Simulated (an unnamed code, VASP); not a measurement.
**Rb in VASP and in the unnamed code**

INCAR

```
  ALGO = Normal
  EDIFF = 1E-6
  ENCUT = 520
  ISIF = 2
  ISMEAR = -1
  LASPH = T
  LCHARG = T
  LELF = T
  LREAL = F
  LVHAR = T
  LWAVE = F
  NBANDS = 26
  NELM = 100
  PREC = Accurate
  SIGMA = 0.1
```

KPOINTS

```
k-points
0
Gamma
  9 9 3
```

Contents of POSCAR:

```
Rb
1.0
    4.8427501285      0.0000000000      0.0000000000
   -2.4213750643      4.1939446355      0.0000000000
    0.0000000000      0.0000000000     15.9929604787
Rb
4
Direct
    1.0000000000      0.0000000000      1.0000000000
    1.0000000000      0.0000000000      0.5000000000
    0.3333333333      0.6666666667      0.2500000000
    0.6666666667      0.3333333333      0.7500000000
```

Input for the unnamed code:

```yaml
crystal:
  lattice:
    - [4.8427501285, 0.0, 0.0]
    - [-2.4213750643, 4.1939446355, 0.0]
    - [0.0, 0.0, 15.9929604787]
  atoms:
    - { symbol: Rb, position: [1.0, 0.0, 1.0] }
    - { symbol: Rb, position: [1.0, 0.0, 0.5] }
    - { symbol: Rb, position: [0.3333333333, 0.6666666667, 0.25] }
    - { symbol: Rb, position: [0.6666666667, 0.3333333333, 0.75] }
hamiltonian:
  xc: lda
  pseudopotentials:
    kind: paw
    paw:
      Rb: "pseudopotentials/Rb.paw"
basis:
  ecutwfc: 420
  fft_grid_basis: typed
kpoints:
  mp_grid: { grid: [9, 9, 3], shift: [0, 0, 0] }
magnetization:
  spin_polarized: false
scf:
  occupations: { method: fermi_dirac, width: 0.1 }
  lower_state_search: "off"
output:
  stress: true
```

Alike in both runs: task single point; functional LDA; k mesh 9 × 9 × 3; occupations fermi-dirac, width 0.1 eV; no spin polarisation.

```csv
,VASP,unnamed code
version,VASP 6.6.1,unnamed code
potentials or method,"VASP PAW LDA potentials, release 64 (Rb_sv)","plane waves (420 eV) with PAW, scalar-relativistic"
plane-wave cutoff (eV),520,420
valence electrons in the cell,36,36
```

```csv
,VASP,unnamed code,unnamed code less VASP
pressure (GPa),-0.1,-0.1,0.00
```

The unnamed code warns that its potentials were made for another functional, while VASP's fit it. LDA's correlation is that of Perdew and Zunger in VASP and of Perdew and Wang (1992) in the unnamed code.

Run times:

- unnamed code: 5.1 s of wall time on 2 threads of an Intel Xeon Platinum 8488C (Sapphire Rapids).

Each time is that of a single run on a shared host, so it is rough. A time includes anything else that the run computed. The unnamed code was a development build. These times show the scale of the cost.
